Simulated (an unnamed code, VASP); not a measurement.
SnO: VASP beside the unnamed code

```
Sn O
1.0
     3.30311    0.00000    0.00000
     0.00000    5.75771    0.00000
     0.00000    0.00000    4.00081
Sn O
2 2
Direct
  0.00000 0.22944 0.51726
  0.50000 0.77056 0.01726
  0.00000 0.89353 0.73274
  0.50000 0.10647 0.23274
```

Alike in both runs: task single point; functional HSE06; k mesh 4 × 2 × 4; no spin polarisation.

|  | VASP | unnamed code |
| --- | --- | --- |
| version | VASP 6.6.1 | unnamed code |
| potentials or method | VASP PAW PBE potentials, release 64 (Sn_d, O) | plane waves, PAW |
| plane-wave cutoff (eV) | 520 | 420 |
| occupations | gaussian, width 0.01 eV | fixed |
| valence electrons in the cell | 40 | 40 |

|  | VASP | unnamed code | unnamed code less VASP |
| --- | --- | --- | --- |
| gap on the k mesh at the Fermi level (eV) | 2.64 | 2.66 | +0.021 |
| pressure (GPa) | 0.8 | 0.5 | -0.31 |
| traceless stress, the component that is largest in VASP (GPa) | -0.46 | -0.49 | -0.029 |
| rms of the force components (eV/Å) | 0.022 | 0.063 | +0.0409 |

Atom by atom the forces differ by 0.046 eV/Å (rms over components). The unnamed code's warnings: stress exchange threshold loose, stress scf threshold loose.

The k mesh is coarse, so the values compare programs but aren't converged.

Time and hardware:

|  | VASP | unnamed code |
| --- | --- | --- |
| wall time | not given | 31 s |
| run on | 1 core | 4 threads |
| processor | Intel Xeon Platinum 8259CL (Skylake/Cascade Lake) | Arm Neoverse N1 |
| launch command | `mpirun -np 1 vasp_std > vasp.out` | `dft run input.yaml --threads 4 --pin off --max-ram 4608MiB --backend cpu --events-out ev --progress --plain --runs-dir out` |

Each run was timed once on a host shared with other jobs, which can slow it. A run may also have computed things that aren't shown. The unnamed code was a development build.
